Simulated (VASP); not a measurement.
# Sc (Im-3m) in VASP: single point with PBE

Aim: the single point of Sc with PBE.

Everything below comes from runs of VASP 6.6.1. Logs are shortened: lines on timing, memory, paths and dates and some standing lists are left out, and cuts for length are marked.

### 1 The cell of the first run

It takes space group Im-3m (No. 229, cubic). Conventional cell: a = 3.726 Å, b = 3.726 Å, c = 3.726 Å, α = 90.00°, β = 90.00°, γ = 90.00°. Within 4.2 Å of Sc (site symmetry m-3m) lie 14 Sc at 3.23 to 3.73 Å.

### 2 Single point, PBE (volume scaled by 1.04)

INCAR

```
SYSTEM = Sc
ALGO     = Normal         ! electronic algorithm
EDIFF    = 1E-6           ! SCF threshold, eV
ENCUT    = 500            ! plane-wave cutoff, eV
GGA      = PE             ! functional
GGA_COMPAT= .FALSE.      
ISIF     = 2              ! what is computed and relaxed
ISMEAR   = -1             ! smearing method
LASPH    = .TRUE.         ! aspherical terms in the spheres
LCHARG   = .FALSE.        ! write CHGCAR
LREAL    = .FALSE.        ! projectors in reciprocal space
LWAVE    = .FALSE.        ! write WAVECAR
NBANDS   = 12             ! bands
NELM     = 120            ! most SCF steps
PREC     = Accurate       ! precision mode
SIGMA    = 0.05           ! smearing width, eV
```

KPOINTS

```
k-points
0
G
  13 13 13
  0 0 0
```

POSCAR

```
Sc
1.0
   -1.8629216076      1.8629216076      1.8629216076
    1.8629216076     -1.8629216076      1.8629216076
    1.8629216076      1.8629216076     -1.8629216076
Sc
1
Direct
    0.0000000000      0.0000000000      0.0000000000
```

Potentials or basis: VASP PAW PBE potentials, release 64 (Sc_sv).

Launch:

```bash
$ cat potpaw_PBE.64/Sc_sv/POTCAR > POTCAR
$ mpirun -np 1 vasp_std > vasp.out
```

OUTCAR:

```text
SYSTEM = Sc
   EDIFF = 1E-6
   ENCUT = 500
   GGA = PE
   ISIF = 2
   ISMEAR = -1
   LASPH = .TRUE.
   LREAL = .FALSE.
   NELM = 120
   PREC = Accurate

 ion  position               nearest neighbor table
   1  0.000  0.000  0.000-

  LATTYP: Found a body centered cubic cell.
 ALAT       =     3.7258432152

  Lattice vectors:

 A1 = (  -1.8629216076,   1.8629216076,   1.8629216076)
 A2 = (   1.8629216076,  -1.8629216076,   1.8629216076)
 A3 = (   1.8629216076,   1.8629216076,  -1.8629216076)

Analysis of symmetry for initial positions (statically):
=====================================================================
 Subroutine PRICEL returns:
 Original cell was already a primitive cell.

 Routine SETGRP: Setting up the symmetry group for a
 body centered cubic supercell.

 Subroutine GETGRP returns: Found 48 space group operations
 (whereof 48 operations were pure point group operations)
 out of a pool of 48 trial point group operations.

The static configuration has the point symmetry O_h .

Analysis of symmetry for dynamics (positions and initial velocities):
=====================================================================
 Subroutine PRICEL returns:
 Original cell was already a primitive cell.

 Routine SETGRP: Setting up the symmetry group for a
 body centered cubic supercell.

 Subroutine GETGRP returns: Found 48 space group operations
 (whereof 48 operations were pure point group operations)
 out of a pool of 48 trial point group operations.

The dynamic configuration has the point symmetry O_h .

 Subroutine INISYM returns: Found 48 space group operations
 (whereof 48 operations are pure point group operations),
 and found     1 'primitive' translations

----------------------------------------------------------------------------------------

                                     Primitive cell

  volume of cell :      25.8609

  direct lattice vectors                    reciprocal lattice vectors
    -1.862921608  1.862921608  1.862921608     0.000000000  0.268395620  0.268395620
     1.862921608 -1.862921608  1.862921608     0.268395620  0.000000000  0.268395620
     1.862921608  1.862921608 -1.862921608     0.268395620  0.268395620  0.000000000

  length of vectors
     3.226674875  3.226674875  3.226674875     0.379568726  0.379568726  0.379568726

  position of ions in fractional coordinates (direct lattice)
     0.000000000  0.000000000  0.000000000

  ion indices of the primitive-cell ions
   primitive index   ion index
                 1           1

----------------------------------------------------------------------------------------

 KPOINTS: k-points

Automatic generation of k-mesh.
 Grid dimensions read from file:
 generate k-points for:   13   13   13

 Generating k-lattice:

  Cartesian coordinates                     Fractional coordinates (reciprocal lattice)
     0.000000000  0.020645817  0.020645817     0.076923077  0.000000000  0.000000000
     0.020645817  0.000000000  0.020645817     0.000000000  0.076923077  0.000000000
     0.020645817  0.020645817  0.000000000     0.000000000  0.000000000  0.076923077

  Length of vectors
     0.029197594  0.029197594  0.029197594

  Shift w.r.t. Gamma in fractional coordinates (k-lattice)
     0.000000000  0.000000000  0.000000000

 Subroutine IBZKPT returns following result:
 ===========================================

 Found     84 irreducible k-points:

 Following reciprocal coordinates:
            Coordinates               Weight
  0.000000  0.000000  0.000000      1.000000
  0.076923  0.000000  0.000000     12.000000
  0.153846  0.000000  0.000000     12.000000
  0.230769  0.000000  0.000000     12.000000
  0.307692  0.000000  0.000000     12.000000
  0.384615  0.000000  0.000000     12.000000
[... 16 lines left out ...]
  0.153846  0.076923  0.076923     24.000000
  0.230769  0.076923  0.076923     24.000000
 [... further k-points ...]
   k-points           NKPTS =     84   k-points in BZ     NKDIM =     84   number of bands    NBANDS=     12
   number of dos      NEDOS =    301   number of ions     NIONS =      1
   total plane-waves  NPLWV =  13824
   dimension x,y,z NGX =    24 NGY =   24 NGZ =   24
   dimension x,y,z NGXF=    48 NGYF=   48 NGZF=   48
   ions per type =               1
   NGX,Y,Z   is equivalent  to a cutoff of  12.37, 12.37, 12.37 a.u.
   NGXF,Y,Z  is equivalent  to a cutoff of  24.73, 24.73, 24.73 a.u.
 SYSTEM =  Sc
   PREC   = accura    normal or accurate (medium, high low for compatibility)
   ISTART =      0    job   : 0-new  1-cont  2-samecut
   ICHARG =      2    charge: 1-file 2-atom 10-const
   ISPIN  =      1    spin polarized calculation?
   LNONCOLLINEAR =      F non collinear calculations
   LSORBIT =      F    spin-orbit coupling
   LASPH  =      T    aspherical Exc in radial PAW
   ENCUT  =  500.0 eV  36.75 Ry    6.06 a.u.   5.88  5.88  5.88*2*pi/ulx,y,z
   NELM   =    120;   NELMIN=  2; NELMDL= -5     # of ELM steps
   EDIFF  = 0.1E-05   stopping-criterion for ELM
   LREAL  =      F    real-space projection
   EDIFFG = 0.1E-04   stopping-criterion for IOM
   NSW    =      0    number of steps for IOM
   IBRION =     -1    ionic relax: 0-MD 1-quasi-New 2-CG
   NFREE  =      0    steps in history (QN), initial steepest desc. (CG)
   ISIF   =      2    stress and relaxation
   ISYM   =      2    0-nonsym 1-usesym 2-fastsym
   POTIM  = 0.5000    time-step for ionic-motion
   TEBEG  =    0.0;   TEEND  =   0.0 temperature during run
   PSTRESS=    0.0 pullay stress
   NELECT =      11.0000    total number of electrons
   NUPDOWN=      -1.0000    fix difference up-down
   EMIN   =  10.00;   EMAX   =-10.00  energy-range for DOS
   EFERMI =   0.00;   METHOD = LEGACY
   ISMEAR =    -1;   SIGMA  =   0.05  broadening in eV -4-tet -1-fermi 0-gaus
   EFERMI_NEDOS =   21; number of points for ismear=-14 and -15
   IALGO  =     38    algorithm
   IMIX   =      4    mixing-type and parameters
     AMIX     =   0.40;   BMIX     =  1.00
     AMIX_MAG =   1.60;   BMIX_MAG =  1.00
  volume/ion in A,a.u.               =      25.86       174.52
  Fermi-wavevector in a.u.,A,eV,Ry     =   1.231188  2.326609 20.624046  1.515825
  Thomas-Fermi vector in A             =   2.366008
   LORBIT       =      0    0 simple, 1 ext, 2 COOP (PROOUT), +10 PAW based schemes
   GGA     = PE    functional components
   LHFCALC =     F    Hartree Fock is set to
   AEXX    =    0.0000 exact exchange contribution
   IVDW    =     0    specifies the selected vdW correction
   LEPSILON=     F    determine dielectric tensor
   LRPA    =     F    only Hartree local field effects (RPA)
 non-spin polarized calculation
  energy-cutoff  :      500.00
  volume of cell :       25.86
 maximum number of plane-waves:       682
   NGX = 11   NGY = 11   NGZ = 11

 number of electron      10.9999996 magnetization

 Free energy of the ion-electron system (eV)
  ---------------------------------------------------
  ext. energy  EPLUGINS =         0.00000000
  ---------------------------------------------------
  free energy    TOTEN  =        -6.14954151 eV

  energy without entropy =       -6.12738941  energy(sigma->0) =       -6.13846546

 E-fermi :   3.5096     XC(G=0):  -9.6929

 val. band max:        3.5043603695   @ k =   0.3077   0.1538   0.0769
 cond. band min:       3.5291070799   @ k =   0.2308   0.1538   0.1538
 fundamental gap:      0.0247467105
 Fermi energy:         3.5096079729

 k-point     1 :       0.0000    0.0000    0.0000
  band No.  band energies     occupation
      1     -46.2091      2.00000
      2     -24.6413      2.00000
      3     -24.6413      2.00000
      4     -24.6413      2.00000
      5      -1.6272      2.00000
      6       4.8944      0.00000
      7       4.8944      0.00000
      8       4.8944      0.00000
      9       6.2179      0.00000
     10       6.2179      0.00000
     11      17.3096      0.00000
     12      17.3096      0.00000

 k-point     2 :       0.0769    0.0000    0.0000
  band No.  band energies     occupation
      1     -46.2061      2.00000
      2     -24.6609      2.00000
      3     -24.6475      2.00000
      4     -24.6413      2.00000
      5      -1.4756      2.00000
      6       4.8214      0.00000
      7       4.8656      0.00000
      8       5.0037      0.00000
      9       6.1354      0.00000
     10       6.2223      0.00000
     11      17.0063      0.00000
     12      17.2666      0.00000

 k-point     3 :       0.1538    0.0000    0.0000
  band No.  band energies     occupation
      1     -46.1980      2.00000
      2     -24.7149      2.00000
      3     -24.6649      2.00000
      4     -24.6414      2.00000
      5      -1.0352      2.00000
      6       4.6269      0.00000
      7       4.7235      0.00000
      8       5.3210      0.00000
      9       5.9994      0.00000
     10       6.2408      0.00000
     11      16.0085      0.00000
     12      16.8738      0.00000
[... 286 lines left out ...]
 k-point    23 :       0.1538    0.0769    0.0769
  band No.  band energies     occupation
      1     -46.1829      2.00000
      2     -24.8161      2.00000
      3     -24.6807      2.00000
      4     -24.6567      2.00000
      5      -0.0852      2.00000
      6       4.2077      0.00000
      7       4.2210      0.00000
      8       6.0840      0.00000
      9       6.1613      0.00000
     10       6.2558      0.00000
     11      14.4721      0.00000
     12      15.1502      0.00000

 k-point    24 :       0.2308    0.0769    0.0769
  band No.  band energies     occupation
      1     -46.1719      2.00000
      2     -24.8771      2.00000
      3     -24.7131      2.00000
      4     -24.6582      2.00000
      5       0.7334      2.00000
      6       3.8948      0.00090
      7       3.9737      0.00019
      8       6.1398      0.00000
      9       6.3617      0.00000
     10       6.7690      0.00000
     11      12.7073      0.00000
     12      14.3882      0.00000

 [... further k-points ...]
[... 5 lines left out ...]
  --------------------------------------------------------------------------------------
  -------------------------------------------------------------------------------------
  Total       -0.3142640     -0.3142640     -0.3142640     -0.0000000      0.0000000     -0.0000000
  in kB      -19.4698006    -19.4698006    -19.4698006     -0.0000000      0.0000000     -0.0000000
  external PRESSURE =     -19.4698006 kB  Pullay stress =       0.0000000 kB

 VOLUME and BASIS-vectors are now :
 -----------------------------------------------------------------------------
  energy-cutoff  :      500.00
  volume of cell :       25.86
      direct lattice vectors                 reciprocal lattice vectors
    -1.862921608  1.862921608  1.862921608     0.000000000  0.268395620  0.268395620
     1.862921608 -1.862921608  1.862921608     0.268395620  0.000000000  0.268395620
     1.862921608  1.862921608 -1.862921608     0.268395620  0.268395620  0.000000000

 POSITION                                       TOTAL-FORCE (eV/Angst)
 -----------------------------------------------------------------------------------
      0.00000      0.00000      0.00000         0.000000     -0.000000      0.000000
 -----------------------------------------------------------------------------------
    total drift:                               -0.000000      0.000000      0.000000

  FREE ENERGIE OF THE ION-ELECTRON SYSTEM (eV)
  ---------------------------------------------------
  free  energy   TOTEN  =        -6.1495415115 eV

  energy  without entropy=       -6.1273894117  energy(sigma->0) =       -6.13846546
```

It used 6.7 s of CPU time on 1 thread of Intel(R) Xeon(R) 6975P-C (Granite Rapids) (shared host).

Results:

```yaml
Free_energy: -6.1495 eV
Pressure: -1.9 GPa
```

Levels at points of the mesh, in eV from the Fermi level:
| k point | band 3 | band 4 | band 5 | band 6 | band 7 | band 8 |
| --- | --- | --- | --- | --- | --- | --- |
| (0.00, 0.00, 0.00) | -28.15 | -28.15 | -5.14 | 1.38 | 1.38 | 1.38 |
